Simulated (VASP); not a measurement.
Set up this calculation in VASP 6.6.1, as the native input.

```yaml
Task: single point
Functional: PBE
Potentials_or_basis: VASP PAW PBE potentials, release 64 (Ta_pv, In_d)
Cutoff: 500 eV
k_mesh: 4 × 4 × 4
Occupations: gaussian, width 0.2 eV
Spin: no spin polarisation
Dipole_correction: no
Further_INCAR_settings: ALGO = Normal; EDIFF = 1e-06; NBANDS = 40
```

The structure of TaIn4 lies in POSCAR:

```
TaIn4
1.0
    0.0000000000      4.0775473736      4.0775473736
    4.0775473736      0.0000000000      4.0775473736
    4.0775473736      4.0775473736      0.0000000000
Ta In
1 4
Direct
    0.7500000000      0.7500000000      0.7500000000
    0.1252286380      0.1252286380      0.1252286380
    0.1252286380      0.1252286380      0.6243140861
    0.1252286380      0.6243140861      0.1252286380
    0.6243140861      0.1252286380      0.1252286380
```

The cell was generated, and may not be a known phase.

One way to write it, as run:

INCAR

```
ALGO = Normal ; EDIFF = 1E-6
ENCUT = 500 ; GGA = PE
GGA_COMPAT = False ; ISIF = 2
ISMEAR = 0 ; LASPH = True
LCHARG = False ; LREAL = False
LWAVE = False ; NBANDS = 40
NELM = 120 ; PREC = Accurate
SIGMA = 0.2
```

KPOINTS

```
k-points
0
Gamma
  4 4 4
```

Potentials or basis: VASP PAW PBE potentials, release 64 (Ta_pv, In_d).

Run with:

```bash
$ cat potpaw_PBE.64/Ta_pv/POTCAR potpaw_PBE.64/In_d/POTCAR > POTCAR
$ mpirun -np 1 vasp_std > vasp.out
```

Results of the run:

```json
{"Pressure": "0.6 GPa", "Largest force": "0.092 eV/Å", "Band gap on the k mesh": "zero (an odd number of electrons rules out a gap without spin polarisation)"}
```

Caveat: spin-orbit coupling is left out, which moves the levels of the heavy elements.

Run time: 76 s on 1 thread of Intel(R) Xeon(R) Processor (Emerald Rapids), on a shared host, peak memory 0.26 GiB.
